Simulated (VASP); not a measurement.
# AlN in VASP: notebook

AlN is run at these levels: PBE+D3(BJ); tasks: single point.

All numbers are computed with VASP 6.6.1; they aren't measurements. Logs are shortened: lines on timing, memory, paths and dates and some standing lists are left out, and cuts for length are marked.

## (1) The cell of the first run

The cell holds a slab with vacuum, 4 atoms: a = 3.121 Å, b = 3.121 Å, c = 17.500 Å, α = 90.00°, β = 90.00°, γ = 120.00°.

## (2) Single point, PBE+D3(BJ) (layers slid over each other)

Input file INCAR:

```
SYSTEM = AlN
PREC = Accurate
ENCUT = 520
EDIFF = 1E-6
ISMEAR = 0
SIGMA = 0.05
LREAL = .False.
LASPH = .True.
NELM = 120
ALGO = Normal
ISIF = 2
LWAVE = .False.
LCHARG = .True.
LDIPOL = .True.
IDIPOL = 3
DIPOL = 0.5 0.5 0.357
GGA = PE
IVDW = 12
LELF = .True.
LVHAR = .True.
LVACPOTAV = .True.
NBANDS = 16
GGA_COMPAT = .False.
NELMDL = -8
```

Input file KPOINTS:

```
Automatic mesh
0
Gamma
  9 9 1
  0 0 0
```

Input file POSCAR:

```
AlN
1.0
    3.1210850460      0.0000000000      0.0000000000
   -1.5605425230      2.7029389372      0.0000000000
    0.0000000000      0.0000000000     17.5000000000
Al N
2 2
Direct
    0.3333333333      0.6666666667      0.2571428571
    0.8333333333      0.6666666667      0.4571428571
    0.6666666667      0.3333333333      0.2571428571
    1.1666666667      0.3333333333      0.4571428571
```

Potentials or basis: VASP PAW PBE potentials, release 64 (Al, N).

Started as:

```bash
cat potpaw_PBE.64/Al/POTCAR potpaw_PBE.64/N/POTCAR > POTCAR
mpirun -np 1 vasp_std > vasp.out
```

OUTCAR:

```text
SYSTEM = AlN
   PREC = Accurate
   ENCUT = 520
   EDIFF = 1E-6
   ISMEAR = 0
   LREAL = .False.
   LASPH = .True.
   NELM = 120
   ISIF = 2
   GGA = PE
   IVDW = 12
   NELMDL = -8
 IVDW          = 12

 ion  position               nearest neighbor table
   1  0.333  0.667  0.257-   3 1.80   3 1.80   3 1.80
   2  0.833  0.667  0.457-   4 1.80   4 1.80   4 1.80
   3  0.667  0.333  0.257-   1 1.80   1 1.80   1 1.80
   4  0.167  0.333  0.457-   2 1.80   2 1.80   2 1.80

  LATTYP: Found a hexagonal cell.
 ALAT       =     3.1210850460
 C/A-ratio  =     5.6070243976

  Lattice vectors:

 A1 = (   3.1210850460,   0.0000000000,   0.0000000000)
 A2 = (  -1.5605425230,   2.7029389372,   0.0000000000)
 A3 = (   0.0000000000,   0.0000000000,  17.5000000000)

Analysis of symmetry for initial positions (statically):
=====================================================================
 Subroutine PRICEL returns:
 Original cell was already a primitive cell.

 Routine SETGRP: Setting up the symmetry group for a
 hexagonal supercell.

 Subroutine GETGRP returns: Found  4 space group operations
 (whereof  2 operations were pure point group operations)
 out of a pool of 24 trial point group operations.

The static configuration has the point symmetry C_1h.
 The point group associated with its full space group is C_2v.

Analysis of symmetry for dynamics (positions and initial velocities):
=====================================================================
 Subroutine PRICEL returns:
 Original cell was already a primitive cell.

 Routine SETGRP: Setting up the symmetry group for a
 hexagonal supercell.

 Subroutine GETGRP returns: Found  4 space group operations
 (whereof  2 operations were pure point group operations)
 out of a pool of 24 trial point group operations.

The dynamic configuration has the point symmetry C_1h.
 The point group associated with its full space group is C_2v.

 Subroutine INISYM returns: Found  4 space group operations
 (whereof  2 operations are pure point group operations),
 and found     1 'primitive' translations

----------------------------------------------------------------------------------------

                                     Primitive cell

  volume of cell :     147.6318

  direct lattice vectors                    reciprocal lattice vectors
     3.121085046  0.000000000  0.000000000     0.320401394  0.184983831  0.000000000
    -1.560542523  2.702938937  0.000000000     0.000000000  0.369967662  0.000000000
     0.000000000  0.000000000 17.500000000     0.000000000  0.000000000  0.057142857

  length of vectors
     3.121085046  3.121085046 17.500000000     0.369967662  0.369967662  0.057142857

  position of ions in fractional coordinates (direct lattice)
     0.333333333  0.666666667  0.257142857
     0.833333333  0.666666667  0.457142857
     0.666666667  0.333333333  0.257142857
     0.166666667  0.333333333  0.457142857

  ion indices of the primitive-cell ions
   primitive index   ion index
                 1           1
                 2           2
                 3           3
                 4           4

----------------------------------------------------------------------------------------

 KPOINTS: Automatic mesh

Automatic generation of k-mesh.
 Grid dimensions read from file:
 generate k-points for:    9    9    1

 Generating k-lattice:

  Cartesian coordinates                     Fractional coordinates (reciprocal lattice)
     0.035600155  0.020553759  0.000000000     0.111111111 -0.000000000  0.000000000
     0.000000000  0.041107518  0.000000000     0.000000000  0.111111111  0.000000000
     0.000000000  0.000000000  0.057142857     0.000000000  0.000000000  1.000000000

  Length of vectors
     0.041107518  0.041107518  0.057142857

  Shift w.r.t. Gamma in fractional coordinates (k-lattice)
     0.000000000  0.000000000  0.000000000

 Subroutine IBZKPT returns following result:
 ===========================================

 Found     25 irreducible k-points:

 Following reciprocal coordinates:
            Coordinates               Weight
  0.000000  0.000000  0.000000      1.000000
  0.111111 -0.000000  0.000000      4.000000
  0.000000  0.111111  0.000000      2.000000
  0.222222 -0.000000  0.000000      4.000000
  0.000000  0.222222  0.000000      2.000000
  0.333333  0.000000  0.000000      4.000000
[... 16 lines left out ...]
 -0.222222 -0.444444  0.000000      4.000000
  0.444444  0.333333  0.000000      4.000000
   k-points           NKPTS =     25   k-points in BZ     NKDIM =     25   number of bands    NBANDS=     16
   number of dos      NEDOS =    301   number of ions     NIONS =      4
   total plane-waves  NPLWV =  80640
   dimension x,y,z NGX =    24 NGY =   24 NGZ =  140
   dimension x,y,z NGXF=    48 NGYF=   48 NGZF=  280
   ions per type =               2   2
   NGX,Y,Z   is equivalent  to a cutoff of  12.78, 12.78, 13.30 a.u.
   NGXF,Y,Z  is equivalent  to a cutoff of  25.57, 25.57, 26.60 a.u.
 SYSTEM =  AlN
   PREC   = accura    normal or accurate (medium, high low for compatibility)
   ISTART =      0    job   : 0-new  1-cont  2-samecut
   ICHARG =      2    charge: 1-file 2-atom 10-const
   ISPIN  =      1    spin polarized calculation?
   LNONCOLLINEAR =      F non collinear calculations
   LSORBIT =      F    spin-orbit coupling
   LASPH  =      T    aspherical Exc in radial PAW
   ENCUT  =  520.0 eV  38.22 Ry    6.18 a.u.   5.80  5.80 32.54*2*pi/ulx,y,z
   NELM   =    120;   NELMIN=  2; NELMDL= -8     # of ELM steps
   EDIFF  = 0.1E-05   stopping-criterion for ELM
   LREAL  =      F    real-space projection
[... 7 lines left out ...]
   TEBEG  =    0.0;   TEEND  =   0.0 temperature during run
   PSTRESS=    0.0 pullay stress
   NELECT =      16.0000    total number of electrons
   NUPDOWN=      -1.0000    fix difference up-down
   EMIN   =  10.00;   EMAX   =-10.00  energy-range for DOS
   EFERMI =   0.00;   METHOD = LEGACY
   ISMEAR =     0;   SIGMA  =   0.05  broadening in eV -4-tet -1-fermi 0-gaus
   EFERMI_NEDOS =   21; number of points for ismear=-14 and -15
   IALGO  =     38    algorithm
   IMIX   =      4    mixing-type and parameters
     AMIX     =   0.40;   BMIX     =  1.00
     AMIX_MAG =   1.60;   BMIX_MAG =  1.00
  volume/ion in A,a.u.               =      36.91       249.07
  Fermi-wavevector in a.u.,A,eV,Ry     =   0.780527  1.474983  8.288984  0.609223
  Thomas-Fermi vector in A             =   1.883857
   LORBIT       =      0    0 simple, 1 ext, 2 COOP (PROOUT), +10 PAW based schemes
   GGA     = PE    functional components
   LHFCALC =     F    Hartree Fock is set to
   AEXX    =    0.0000 exact exchange contribution
   IVDW    =    12    specifies the selected vdW correction
   LEPSILON=     F    determine dielectric tensor
   LRPA    =     F    only Hartree local field effects (RPA)
 non-spin polarized calculation
 Gauss-broadening in eV      SIGMA  =   0.05
  energy-cutoff  :      520.00
  volume of cell :      147.63
 maximum number of plane-waves:      4006
   NGX = 11   NGY = 11   NGZ = 65

 dipolmoment           0.000000      0.000000      0.000777 electrons x Angstroem

 number of electron      15.9999999 magnetization

 dipolmoment           0.000000      0.000000     -0.000001 electrons x Angstroem

 Free energy of the ion-electron system (eV)
  ---------------------------------------------------
  ext. energy  EPLUGINS =         0.00000000
  ---------------------------------------------------
  free energy    TOTEN  =       -27.78749083 eV

  energy without entropy =      -27.78749083  energy(sigma->0) =      -27.78749083

 E-fermi :  -1.8041     XC(G=0):  -4.2077

 val. band max:       -2.0239926601   @ k =  -0.2222  -0.4444   0.0000
 cond. band min:       0.4787106635   @ k =   0.0000   0.0000   0.0000
 fundamental gap:      2.5027033236
 Fermi energy:        -1.8041397997

 k-point     1 :       0.0000    0.0000    0.0000
  band No.  band energies     occupation
      1     -15.8960      2.00000
      2     -15.7432      2.00000
      3      -5.0525      2.00000
      4      -3.7535      2.00000
      5      -2.8442      2.00000
      6      -2.8380      2.00000
[... 8 lines left out ...]
     15       6.2245      0.00000
     16       8.1735      0.00000

 k-point     2 :       0.1111   -0.0000    0.0000
  band No.  band energies     occupation
      1     -15.7612      2.00000
      2     -15.6139      2.00000
      3      -4.8789      2.00000
      4      -3.6922      2.00000
      5      -3.4592      2.00000
      6      -3.3616      2.00000
[... 8 lines left out ...]
     15       6.2925      0.00000
     16       8.3066      0.00000

 k-point     3 :       0.0000    0.1111    0.0000
  band No.  band energies     occupation
      1     -15.7614      2.00000
      2     -15.6134      2.00000
      3      -4.8796      2.00000
      4      -3.6706      2.00000
      5      -3.5086      2.00000
      6      -3.3499      2.00000
[... 8 lines left out ...]
     15       6.2563      0.00000
     16       8.2855      0.00000

 k-point     4 :       0.2222   -0.0000    0.0000
  band No.  band energies     occupation
      1     -15.3892      2.00000
      2     -15.2605      2.00000
      3      -4.8572      2.00000
      4      -4.7787      2.00000
      5      -4.2586      2.00000
      6      -3.1698      2.00000
[... 8 lines left out ...]
     15       6.5753      0.00000
     16       7.2713      0.00000
[... 324 lines left out ...]
 k-point    22 :       0.3333    0.2222    0.0000
  band No.  band energies     occupation
      1     -14.3518      2.00000
      2     -14.3114      2.00000
      3      -6.4425      2.00000
      4      -6.3888      2.00000
      5      -4.9254      2.00000
      6      -4.8491      2.00000
[... 8 lines left out ...]
     15       7.1791      0.00000
     16       7.9990      0.00000

 k-point    23 :      -0.2222   -0.4444    0.0000
  band No.  band energies     occupation
      1     -14.3632      2.00000
      2     -14.2983      2.00000
      3      -6.5385      2.00000
      4      -6.3017      2.00000
      5      -4.9190      2.00000
      6      -4.8511      2.00000
[... 8 lines left out ...]
     15       7.1186      0.00000
     16       7.9965      0.00000

 k-point    24 :       0.4444    0.3333    0.0000
  band No.  band energies     occupation
      1     -14.3403      2.00000
      2     -14.3240      2.00000
      3      -6.4233      2.00000
      4      -6.3924      2.00000
      5      -4.9673      2.00000
      6      -4.8212      2.00000
[... 8 lines left out ...]
     15       7.5019      0.00000
     16       7.8711      0.00000

 [... further k-points ...]

------------------------ aborting loop because EDIFF is reached ----------------------------------------

 Edisp (eV)   -0.54058

 E8    (eV) :    -0.2185

  FORCE on cell =-STRESS in cart. coord.  units (eV):
  Direction    XX          YY          ZZ          XY          YZ          ZX
  --------------------------------------------------------------------------------------
  -------------------------------------------------------------------------------------
  Total       0.26332    -0.25375    -0.53712     0.00000     0.00000     0.00000
  in kB       2.85773    -2.75378    -5.82908     0.00000     0.00000     0.00000
  external pressure =       -1.91 kB  Pullay stress =        0.00 kB

 VOLUME and BASIS-vectors are now :
 -----------------------------------------------------------------------------
  energy-cutoff  :      520.00
  volume of cell :      147.63
      direct lattice vectors                 reciprocal lattice vectors
     3.121085046  0.000000000  0.000000000     0.320401394  0.184983831  0.000000000
    -1.560542523  2.702938937  0.000000000     0.000000000  0.369967662  0.000000000
     0.000000000  0.000000000 17.500000000     0.000000000  0.000000000  0.057142857

 POSITION                                       TOTAL-FORCE (eV/Angst)
 -----------------------------------------------------------------------------------
     -0.00000      1.80196      4.50000         0.000000     -0.057238      0.196870
      1.56054      1.80196      8.00000         0.000000     -0.057238     -0.196870
      1.56054      0.90098      4.50000        -0.000000      0.057238     -0.052078
      0.00000      0.90098      8.00000        -0.000000      0.057238      0.052078
 -----------------------------------------------------------------------------------
    total drift:                               -0.000002     -0.000210     -0.000028

  FREE ENERGIE OF THE ION-ELECTRON SYSTEM (eV)
  ---------------------------------------------------
  free  energy   TOTEN  =       -28.3280696141 eV

  energy  without entropy=      -28.3280696141  energy(sigma->0) =      -28.32806961

 vacuum level on the upper side and lower side of the slab         3.224         3.224
```

It took 70 s on 1 thread of Intel Xeon Platinum 8488C (Sapphire Rapids), shared host; peak memory 0.28 GiB.

What came out:

```yaml
Free_energy: -28.3281 eV
Largest_force: 0.205 eV/Å
Band_gap_on_the_k_mesh: 2.50 eV (least direct gap 3.28 eV)
Dispersion_energy_per_atom: -0.135 eV
```

Forces in eV/Å, atoms in the order of the input:
```
Al   0.000 -0.057  0.197
Al   0.000 -0.057 -0.197
N    0.000  0.057 -0.052
N    0.000  0.057  0.052
```

Caveat: the cell differs from its parent crystal (layers slid over each other).

## (3) Single point, PBE+D3(BJ) (layers slid over each other)

Input file INCAR:

```
SYSTEM = AlN
PREC     = Accurate       ! precision mode
ENCUT    = 520            ! plane-wave cutoff, eV
EDIFF    = 1E-6           ! SCF threshold, eV
ISMEAR   = 0              ! smearing method
SIGMA    = 0.05           ! smearing width, eV
LREAL    = .False.        ! projectors in reciprocal space
LASPH    = .True.         ! aspherical terms in the spheres
NELM     = 120            ! most SCF steps
ALGO     = Normal         ! electronic algorithm
ISIF     = 2              ! what is computed and relaxed
LWAVE    = .False.        ! write WAVECAR
LCHARG   = .False.        ! write CHGCAR
LDIPOL   = .True.       
IDIPOL   = 3            
DIPOL    = 0.5 0.5 0.372
GGA      = PE             ! functional
IVDW     = 12             ! dispersion correction
NBANDS   = 16             ! bands
GGA_COMPAT= .False.      
NELMDL   = -8
```

Input file KPOINTS:

```
regular mesh
0
Gamma
  9 9 1
  0 0 0
```

Input file POSCAR:

```
AlN
1.0
    3.1210850460      0.0000000000      0.0000000000
   -1.5605425230      2.7029389372      0.0000000000
    0.0000000000      0.0000000000     17.5000000000
Al N
2 2
Direct
    0.3333333333      0.6666666667      0.2571428571
    0.8333333333      0.6666666667      0.4868571429
    0.6666666667      0.3333333333      0.2571428571
    1.1666666667      0.3333333333      0.4868571429
```

Potentials or basis: VASP PAW PBE potentials, release 64 (Al, N).

Started as:

```bash
cat potpaw_PBE.64/Al/POTCAR potpaw_PBE.64/N/POTCAR > POTCAR
mpirun -np 1 vasp_std > vasp.out
```

Run time: 68 s. Hardware: 1 thread of Intel Xeon Platinum 8488C (Sapphire Rapids), shared host; peak memory 0.28 GiB.

The run converged. Its results:

| Quantity | Value |
| --- | --- |
| Free energy | -28.2561 eV |
| Largest force | 0.131 eV/Å |
| Band gap on the k mesh | 2.50 eV (least direct gap 3.24 eV) |
| Dispersion energy per atom | -0.123 eV |

Forces on the atoms (eV/Å):
```
Al   0.000 -0.017  0.130
Al   0.000 -0.017 -0.130
N    0.000  0.017 -0.007
N    0.000  0.017  0.007
```

Levels at points of the mesh, in eV from the valence-band top:
```tsv
k point	band 5	band 6	band 7	band 8	band 9	band 10	band 11	band 12
(0.00, 0.00, 0.00)	-0.75	-0.75	-0.75	-0.74	2.50	3.75	4.97	5.89
```

Caveat: the cell differs from its parent crystal (layers slid over each other).
